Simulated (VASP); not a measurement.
A run of VASP 6.6.1 is set up as follows.

File INCAR:

```
SYSTEM = LaAg
PREC = Accurate
ENCUT = 520
EDIFF = 1E-8
ISMEAR = -1
SIGMA = 0.08
LREAL = .FALSE.
LASPH = .TRUE.
NELM = 80
ALGO = Normal
ISIF = 2
LWAVE = .FALSE.
LCHARG = .FALSE.
GGA = PS
LEFG = .TRUE.
NBANDS = 18
```

Contents of KPOINTS:

```
regular mesh
0
G
  9 9 9
  0 0 0
```

File POSCAR:

```
LaAg
1.0
    3.7600000000     -0.0188000000     -0.0188000000
   -0.0188000000      3.7600000000     -0.0188000000
   -0.0188000000     -0.0188000000      3.7600000000
La Ag
1 1
Direct
    0.5000000000      0.5000000000      0.5000000000
    0.0000000000      0.0000000000      0.0000000000
```

Potentials or basis: VASP PAW PBE potentials, release 64 (La, Ag).

Launch:

```bash
$ cat potpaw_PBE.64/La/POTCAR potpaw_PBE.64/Ag/POTCAR > POTCAR
$ mpirun -np 1 vasp_std > vasp.out
```

Question: Estimate the band gap on the k mesh.

Answer: Zero (bands 11 and 12 overlap by 2.17 eV).

Question: Predict the pressure.

Answer: -0.4 GPa.

Electric field gradients, principal values (V/Å²):
```csv
atom,least,middle,greatest (by size)
1 La,2.150,2.150,-4.299
2 Ag,-2.393,-2.393,4.785
```

Caveat: the cell differs from its parent crystal (equal xy, yz and zx shear strains of -1 %); without QUAD_EFG the Cq values of the log hold for a quadrupole moment of 1 mb, not for the nuclei; the PAW data sets were made with another functional, which shifts forces and pressure a little; spin-orbit coupling is left out, which moves the levels of the heavy elements.

The VASP run behind this (2 atoms in its input) took 2.5 min on one MPI rank of AMD EPYC 7R43 (Zen 3). The host was shared, so the time is rough.
